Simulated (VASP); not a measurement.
Write the native input for VASP 6.6.1 that does the following.

* Task: electric field gradients
* Functional: PBE
* Potentials or basis: VASP PAW PBE potentials, release 64 (Cd)
* Cutoff: 520 eV
* k mesh: 9 × 9 × 9, shifted
* Occupations: methfessel-paxton, width 0.05 eV
* Spin: no spin polarisation
* Dipole correction: no
* Further INCAR settings: ALGO = Normal; EDIFF = 1e-08; NBANDS = 19; ISYM = 0

The structure of Cd lies in POSCAR:

```
Cd
1.0
    0.0000000000      3.3399999803      3.3399999803
    3.3399999803      0.0000000000      3.3399999803
    3.3399999803      3.3399999803      0.0000000000
Cd
2
Direct
    0.0000000000      0.0000000000      0.0000000000
    0.2500000000      0.2500000000      0.2500000000
```

This isn't the form of Cd at room conditions, which is hcp.

One way to write it, as run:

INCAR

```
SYSTEM = Cd
  PREC = Accurate
  ENCUT = 520
  EDIFF = 1E-8
  ISMEAR = 1
  SIGMA = 0.05
  LREAL = .FALSE.
  LASPH = .TRUE.
  NELM = 80
  ALGO = Normal
  ISIF = 2
  LWAVE = .FALSE.
  LCHARG = .FALSE.
  GGA = PE
  LEFG = .TRUE.
  ISYM = 0
  NBANDS = 19
```

KPOINTS

```
Automatic mesh
0
Gamma
  9 9 9
  0.5 0.5 0.5
```

Potentials or basis: VASP PAW PBE potentials, release 64 (Cd).

Command:

```bash
$ cat potpaw_PBE.64/Cd/POTCAR > POTCAR
$ mpirun -np 1 vasp_std > vasp.out
```

Results of the run:

* Pressure: 0.3 GPa
* Band gap on the k mesh: zero (bands 12 and 13 overlap by 3.88 eV)
* Largest electric field gradient by atom: under 0.05 V/Å² on every atom

It took 28 min on 1 thread of Intel(R) Xeon(R) Platinum 8375C CPU @ 2.90GHz (Ice Lake), with other jobs on the host, peak memory 1.5 GiB.
